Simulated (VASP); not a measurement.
A run of VASP 6.6.1 is set up as follows.

The input INCAR:

```
PREC = Accurate ; ENCUT = 400
EDIFF = 1E-6 ; ISMEAR = -1
SIGMA = 0.05 ; LREAL = False
LASPH = True ; NELM = 120
ALGO = Normal ; ISIF = 2
LWAVE = False ; LCHARG = False
GGA = PS ; NBANDS = 26
GGA_COMPAT = False
```

Contents of KPOINTS:

```
Automatic mesh
0
Gamma
  6 6 4
```

The input POSCAR:

```
CdTe
1.0
    3.2446380000      3.2446380000      0.0000000000
   -3.2446380000      3.2446380000      0.0000000000
    0.0000000000      0.0000000000      6.4892770000
Cd Te
2 2
Direct
    0.0000000000      0.0000000000      0.0000000000
    0.5000000000      0.5000000000      0.5000000000
    0.5000000000      0.0000000000      0.2500000000
    0.0000000000      0.5000000000      0.7500000000
```

Potentials or basis: VASP PAW PBE potentials, release 64 (Cd, Te).

The run is started by

```sh
$ cat potpaw_PBE.64/Cd/POTCAR potpaw_PBE.64/Te/POTCAR > POTCAR
$ mpirun -np 1 vasp_std > vasp.out
```

(1) Predict the pressure.

(2) What does it give for the band gap on the k mesh?

Results:

(1) -0.1 GPa.

(2) 0.65 eV.

Caveat: semilocal functionals underestimate gaps, and a narrow one can read as zero; the PAW data sets were made with another functional, which shifts forces and pressure a little; spin-orbit coupling is left out, which moves the levels of the heavy elements.

The PBEsol single point behind this (4 atoms in its input) took 36 s (wall time) on one MPI rank of Intel Xeon 8481C. The host was shared, so the time is rough.
